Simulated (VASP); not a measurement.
# SrTa2O5 (Amm2) in VASP: single point with PBE

Aim: the single point of SrTa2O5 with PBE.

All numbers are computed with VASP 6.6.1; they aren't measurements. Logs are shortened: lines on timing, memory, paths and dates and some standing lists are left out, and cuts for length are marked.

### 1 The cell of the first run

The structure is orthorhombic, space group Amm2 (No. 38). The conventional cell has a = 7.746 Å, b = 5.525 Å, c = 5.340 Å, α = 90.00°, β = 90.00°, γ = 90.00°. Within 3.4 Å of Sr (site symmetry mm2) lie 8 O at 2.56 Å. Ta (site symmetry m) has 5 O at 1.94 to 2.11 Å within 2.6 Å. Within 2.7 Å of O (site symmetry 1) lie 2 Ta at 1.98 to 2.11 Å and 2 Sr at 2.56 Å and 4 O at 2.61 to 2.69 Å. O (site symmetry mm2) has 2 Ta at 1.94 Å and 4 O at 2.61 Å within 2.7 Å.

The cell was generated, and may not be a known phase.

### 2 Single point, PBE

File INCAR:

```
ALGO = Normal
EDIFF = 1E-6
ENCUT = 600
GGA = PE
GGA_COMPAT = F
ISIF = 2
ISMEAR = 0
LASPH = T
LCHARG = T
LELF = T
LREAL = F
LVHAR = T
LWAVE = F
NBANDS = 41
NELM = 120
PREC = Accurate
SIGMA = 0.15
```

File KPOINTS:

```
k-points
0
Gamma
  2 3 3
```

File POSCAR:

```
SrTa2O5
1.0
    7.7457683293      0.0000000000      0.0000000000
    0.0000000000      2.7625449595      2.6699271332
    0.0000000000     -2.7625449595      2.6699271332
Sr Ta O
1 2 5
Direct
    0.5000000000     -0.1480896763     -0.1480896763
    0.8094892248      0.3540730678      0.3540730678
    0.1905107752      0.3540730678      0.3540730678
    0.2815597734      0.3500674906      0.8363811116
    0.7184402266      0.8363811116      0.3500674906
    0.2815597734      0.8363811116      0.3500674906
    0.7184402266      0.3500674906      0.8363811116
    0.0000000000      0.1178666863      0.1178666863
```

Potentials or basis: VASP PAW PBE potentials, release 64 (Sr_sv, Ta_pv, O).

Run with:

```
$ cat potpaw_PBE.64/Sr_sv/POTCAR potpaw_PBE.64/Ta_pv/POTCAR potpaw_PBE.64/O/POTCAR > POTCAR
$ mpirun -np 1 vasp_std > vasp.out
```

OUTCAR:

```text
EDIFF = 1E-6
   ENCUT = 600
   GGA = PE
   ISIF = 2
   ISMEAR = 0
   LASPH = T
   LREAL = F
   NELM = 120
   PREC = Accurate

 ion  position               nearest neighbor table
   1  0.500  0.852  0.852-   4 2.56   5 2.56   6 2.56   7 2.56   5 2.56   6 2.56   4 2.56   7 2.56
                             2 3.58   3 3.58   2 3.60   3 3.60   2 3.66   3 3.66   2 3.66   3 3.66
   2  0.809  0.354  0.354-   8 1.94   7 1.98   5 1.98   7 2.11   5 2.11   3 2.95   1 3.58   1 3.60
                             1 3.66   1 3.66
   3  0.191  0.354  0.354-   8 1.94   6 1.98   4 1.98   4 2.11   6 2.11   2 2.95   1 3.58   1 3.60
                             1 3.66   1 3.66
   4  0.282  0.350  0.836-   3 1.98   3 2.11   1 2.56   1 2.56
   5  0.718  0.836  0.350-   2 1.98   2 2.11   1 2.56   1 2.56
   6  0.282  0.836  0.350-   3 1.98   3 2.11   1 2.56   1 2.56
   7  0.718  0.350  0.836-   2 1.98   2 2.11   1 2.56   1 2.56
   8  0.000  0.118  0.118-   2 1.94   3 1.94

  LATTYP: Found a base centered orthorhombic cell.
 ALAT       =     5.3398542664
 B/A-ratio  =     1.0346892712
 C/A-ratio  =     1.4505580008

  Lattice vectors:

 A1 = (   0.0000000000,   2.7625449595,   2.6699271332)
 A2 = (   0.0000000000,  -2.7625449595,   2.6699271332)
 A3 = (   7.7457683293,   0.0000000000,   0.0000000000)

Analysis of symmetry for initial positions (statically):
=====================================================================
 Subroutine PRICEL returns:
 Original cell was already a primitive cell.

 Routine SETGRP: Setting up the symmetry group for a
 base centered orthorhombic supercell.

 Subroutine GETGRP returns: Found  4 space group operations
 (whereof  4 operations were pure point group operations)
 out of a pool of  8 trial point group operations.

The static configuration has the point symmetry C_2v.

Analysis of symmetry for dynamics (positions and initial velocities):
=====================================================================
 Subroutine PRICEL returns:
 Original cell was already a primitive cell.

 Routine SETGRP: Setting up the symmetry group for a
 base centered orthorhombic supercell.

 Subroutine GETGRP returns: Found  4 space group operations
 (whereof  4 operations were pure point group operations)
 out of a pool of  8 trial point group operations.

The dynamic configuration has the point symmetry C_2v.

 Subroutine INISYM returns: Found  4 space group operations
 (whereof  4 operations are pure point group operations),
 and found     1 'primitive' translations

----------------------------------------------------------------------------------------

                                     Primitive cell

  volume of cell :     114.2624

  direct lattice vectors                    reciprocal lattice vectors
     7.745768329  0.000000000  0.000000000     0.129102751  0.000000000  0.000000000
     0.000000000  2.762544960  2.669927133     0.000000000  0.180992529  0.187271028
     0.000000000 -2.762544960  2.669927133     0.000000000 -0.180992529  0.187271028

  length of vectors
     7.745768329  3.841896088  3.841896088     0.129102751  0.260439501  0.260439501

  position of ions in fractional coordinates (direct lattice)
     0.500000000  0.851910324  0.851910324
     0.809489225  0.354073068  0.354073068
     0.190510775  0.354073068  0.354073068
     0.281559773  0.350067491  0.836381112
     0.718440227  0.836381112  0.350067491
     0.281559773  0.836381112  0.350067491
     0.718440227  0.350067491  0.836381112
     0.000000000  0.117866686  0.117866686

  ion indices of the primitive-cell ions
   primitive index   ion index
                 1           1
                 2           2
                 3           3
                 4           4
                 5           5
                 6           6
                 7           7
                 8           8

----------------------------------------------------------------------------------------

 KPOINTS: k-points

Automatic generation of k-mesh.
 Grid dimensions read from file:
 generate k-points for:    2    3    3

 Generating k-lattice:

  Cartesian coordinates                     Fractional coordinates (reciprocal lattice)
     0.064551376  0.000000000  0.000000000     0.500000000  0.000000000  0.000000000
     0.000000000  0.060330843  0.062423676     0.000000000  0.333333333  0.000000000
     0.000000000 -0.060330843  0.062423676     0.000000000  0.000000000  0.333333333

  Length of vectors
     0.064551376  0.086813167  0.086813167

  Shift w.r.t. Gamma in fractional coordinates (k-lattice)
     0.000000000  0.000000000  0.000000000

 Subroutine IBZKPT returns following result:
 ===========================================

 Found      8 irreducible k-points:

 Following reciprocal coordinates:
            Coordinates               Weight
  0.000000  0.000000  0.000000      1.000000
  0.500000  0.000000  0.000000      1.000000
  0.000000  0.333333  0.000000      4.000000
  0.500000  0.333333  0.000000      4.000000
  0.000000  0.333333  0.333333      2.000000
  0.500000  0.333333  0.333333      2.000000
  0.000000 -0.333333  0.333333      2.000000
  0.500000 -0.333333  0.333333      2.000000
   k-points           NKPTS =      8   k-points in BZ     NKDIM =      8   number of bands    NBANDS=     41
   number of dos      NEDOS =    301   number of ions     NIONS =      8
   total plane-waves  NPLWV =  65536
   dimension x,y,z NGX =    64 NGY =   32 NGZ =   32
   dimension x,y,z NGXF=   128 NGYF=   64 NGZF=   64
   ions per type =               1   2   5
   NGX,Y,Z   is equivalent  to a cutoff of  13.74, 13.85, 13.85 a.u.
   NGXF,Y,Z  is equivalent  to a cutoff of  27.47, 27.69, 27.69 a.u.
 SYSTEM =  unknown system
   PREC   = accura    normal or accurate (medium, high low for compatibility)
   ISTART =      0    job   : 0-new  1-cont  2-samecut
   ICHARG =      2    charge: 1-file 2-atom 10-const
   ISPIN  =      1    spin polarized calculation?
   LNONCOLLINEAR =      F non collinear calculations
   LSORBIT =      F    spin-orbit coupling
   LASPH  =      T    aspherical Exc in radial PAW
   ENCUT  =  600.0 eV  44.10 Ry    6.64 a.u.  15.47  7.67  7.67*2*pi/ulx,y,z
   NELM   =    120;   NELMIN=  2; NELMDL= -5     # of ELM steps
   EDIFF  = 0.1E-05   stopping-criterion for ELM
   LREAL  =      F    real-space projection
   EDIFFG = 0.1E-04   stopping-criterion for IOM
   NSW    =      0    number of steps for IOM
   IBRION =     -1    ionic relax: 0-MD 1-quasi-New 2-CG
   NFREE  =      0    steps in history (QN), initial steepest desc. (CG)
   ISIF   =      2    stress and relaxation
   ISYM   =      2    0-nonsym 1-usesym 2-fastsym
   POTIM  = 0.5000    time-step for ionic-motion
   TEBEG  =    0.0;   TEEND  =   0.0 temperature during run
   PSTRESS=    0.0 pullay stress
   NELECT =      62.0000    total number of electrons
   NUPDOWN=      -1.0000    fix difference up-down
   EMIN   =  10.00;   EMAX   =-10.00  energy-range for DOS
   EFERMI =   0.00;   METHOD = LEGACY
   ISMEAR =     0;   SIGMA  =   0.15  broadening in eV -4-tet -1-fermi 0-gaus
   EFERMI_NEDOS =   21; number of points for ismear=-14 and -15
   IALGO  =     38    algorithm
   IMIX   =      4    mixing-type and parameters
     AMIX     =   0.40;   BMIX     =  1.00
     AMIX_MAG =   1.60;   BMIX_MAG =  1.00
  volume/ion in A,a.u.               =      14.28        96.39
  Fermi-wavevector in a.u.,A,eV,Ry     =   1.335276  2.523305 24.258663  1.782961
  Thomas-Fermi vector in A             =   2.463993
   LORBIT       =      0    0 simple, 1 ext, 2 COOP (PROOUT), +10 PAW based schemes
   GGA     = PE    functional components
   LHFCALC =     F    Hartree Fock is set to
   AEXX    =    0.0000 exact exchange contribution
   IVDW    =     0    specifies the selected vdW correction
   LEPSILON=     F    determine dielectric tensor
   LRPA    =     F    only Hartree local field effects (RPA)
 non-spin polarized calculation
 Gauss-broadening in eV      SIGMA  =   0.15
  energy-cutoff  :      600.00
  volume of cell :      114.26
 maximum number of plane-waves:      3822
 NGX is ok and might be reduce to    64

 number of electron      61.9999995 magnetization

 Free energy of the ion-electron system (eV)
  ---------------------------------------------------
  ext. energy  EPLUGINS =         0.00000000
  ---------------------------------------------------
  free energy    TOTEN  =       -70.81266924 eV

  energy without entropy =      -70.81251102  energy(sigma->0) =      -70.81259013

 E-fermi :   4.1589     XC(G=0): -10.4693

 val. band max:        3.8086891435   @ k =   0.5000   0.3333   0.0000
 cond. band min:       4.4890031692   @ k =   0.5000  -0.3333   0.3333
 fundamental gap:      0.6803140258
 Fermi energy:         4.1589063347

 k-point     1 :       0.0000    0.0000    0.0000
  band No.  band energies     occupation
      1     -32.0918      2.00000
      2     -32.0411      2.00000
      3     -32.0124      2.00000
      4     -31.8034      2.00000
      5     -31.7919      2.00000
      6     -31.6522      2.00000
[... 33 lines left out ...]
     40       9.0303      0.00000
     41       9.4561      0.00000

 k-point     2 :       0.5000    0.0000    0.0000
  band No.  band energies     occupation
      1     -32.0889      2.00000
      2     -32.0410      2.00000
      3     -32.0125      2.00000
      4     -31.8043      2.00000
      5     -31.7913      2.00000
      6     -31.6559      2.00000
[... 33 lines left out ...]
     40       8.8089      0.00000
     41       9.7310      0.00000

 k-point     3 :       0.0000    0.3333    0.0000
  band No.  band energies     occupation
      1     -32.1081      2.00000
      2     -32.0670      2.00000
      3     -32.0549      2.00000
      4     -31.8273      2.00000
      5     -31.8146      2.00000
      6     -31.6501      2.00000
[... 33 lines left out ...]
     40       9.1309      0.00000
     41       9.3787      0.00000

 k-point     4 :       0.5000    0.3333    0.0000
  band No.  band energies     occupation
      1     -32.1063      2.00000
      2     -32.0663      2.00000
      3     -32.0560      2.00000
      4     -31.8283      2.00000
      5     -31.8137      2.00000
      6     -31.6518      2.00000
[... 33 lines left out ...]
     40       9.3622      0.00000
     41       9.6646      0.00000

 k-point     5 :       0.0000    0.3333    0.3333
  band No.  band energies     occupation
      1     -32.1140      2.00000
      2     -32.0957      2.00000
      3     -32.0841      2.00000
      4     -31.8650      2.00000
      5     -31.8433      2.00000
      6     -31.6470      2.00000
[... 33 lines left out ...]
     40       9.7012      0.00000
     41      10.1374      0.00000

 k-point     6 :       0.5000    0.3333    0.3333
  band No.  band energies     occupation
      1     -32.1138      2.00000
      2     -32.0946      2.00000
      3     -32.0843      2.00000
      4     -31.8662      2.00000
      5     -31.8423      2.00000
      6     -31.6480      2.00000
[... 33 lines left out ...]
     40       9.9063      0.00000
     41      10.1350      0.00000

 k-point     7 :       0.0000   -0.3333    0.3333
  band No.  band energies     occupation
      1     -32.1180      2.00000
      2     -32.0922      2.00000
      3     -32.0847      2.00000
      4     -31.8638      2.00000
      5     -31.8426      2.00000
      6     -31.6473      2.00000
[... 33 lines left out ...]
     40       9.6633      0.00000
     41      10.0288      0.00000

 k-point     8 :       0.5000   -0.3333    0.3333
  band No.  band energies     occupation
      1     -32.1169      2.00000
      2     -32.0916      2.00000
      3     -32.0856      2.00000
      4     -31.8642      2.00000
      5     -31.8421      2.00000
      6     -31.6485      2.00000
[... 33 lines left out ...]
     40       9.6641      0.00000
     41       9.8143      0.00000

------------------------ aborting loop because EDIFF is reached ----------------------------------------

  FORCE on cell =-STRESS in cart. coord.  units (eV):
  Direction    XX          YY          ZZ          XY          YZ          ZX
  --------------------------------------------------------------------------------------
  -------------------------------------------------------------------------------------
  Total        0.1952819      0.4029427      0.2185406      0.0000000      0.0000000      0.0000000
  in kB        2.7382263      5.6500288      3.0643576      0.0000000      0.0000000      0.0000000
  external PRESSURE =       3.8175376 kB  Pullay stress =       0.0000000 kB

 VOLUME and BASIS-vectors are now :
 -----------------------------------------------------------------------------
  energy-cutoff  :      600.00
  volume of cell :      114.26
      direct lattice vectors                 reciprocal lattice vectors
     7.745768329  0.000000000  0.000000000     0.129102751  0.000000000  0.000000000
     0.000000000  2.762544960  2.669927133     0.000000000  0.180992529  0.187271028
     0.000000000 -2.762544960  2.669927133     0.000000000 -0.180992529  0.187271028

 POSITION                                       TOTAL-FORCE (eV/Angst)
 -----------------------------------------------------------------------------------
      3.87288      0.00000      4.54908         0.000000     -0.000000      0.005790
      6.27012      0.00000      1.89070        -0.023116     -0.000000      0.032569
      1.47565      0.00000      1.89070         0.023116     -0.000000      0.032569
      2.18090     -1.34346      3.16773         0.006837     -0.024766      0.021494
      5.56487      1.34346      3.16773        -0.006837      0.024766      0.021494
      2.18090      1.34346      3.16773         0.006837      0.024766      0.021494
      5.56487     -1.34346      3.16773        -0.006837     -0.024766      0.021494
      0.00000      0.00000      0.62939         0.000000     -0.000000     -0.156905
 -----------------------------------------------------------------------------------
    total drift:                                0.000000     -0.000001     -0.000041

  FREE ENERGIE OF THE ION-ELECTRON SYSTEM (eV)
  ---------------------------------------------------
  free  energy   TOTEN  =       -70.8126692401 eV

  energy  without entropy=      -70.8125110178  energy(sigma->0) =      -70.81259013
```

It took 1.7 min on 1 thread of Intel Xeon (Emerald Rapids), shared host; peak memory 0.26 GiB.

Results:

```
Free energy            : -70.8127 eV
Pressure               : 0.4 GPa
Largest force          : 0.157 eV/Å
Band gap on the k mesh : 0.68 eV (least direct gap 0.96 eV)
```

Forces in eV/Å, atoms in the order of the input:
```
Sr   0.000  0.000  0.006
Ta  -0.023  0.000  0.033
Ta   0.023  0.000  0.033
O    0.007 -0.025  0.021
O   -0.007  0.025  0.021
O    0.007  0.025  0.021
O   -0.007 -0.025  0.021
O    0.000  0.000 -0.157
```

Stress tensor (GPa, compression positive):
```
0.27 0.00 0.00
0.00 0.57 0.00
0.00 0.00 0.31
```

Caveat: the k points lie up to 0.55 Å⁻¹ apart; spin-orbit coupling is left out, which moves the levels of the heavy elements.
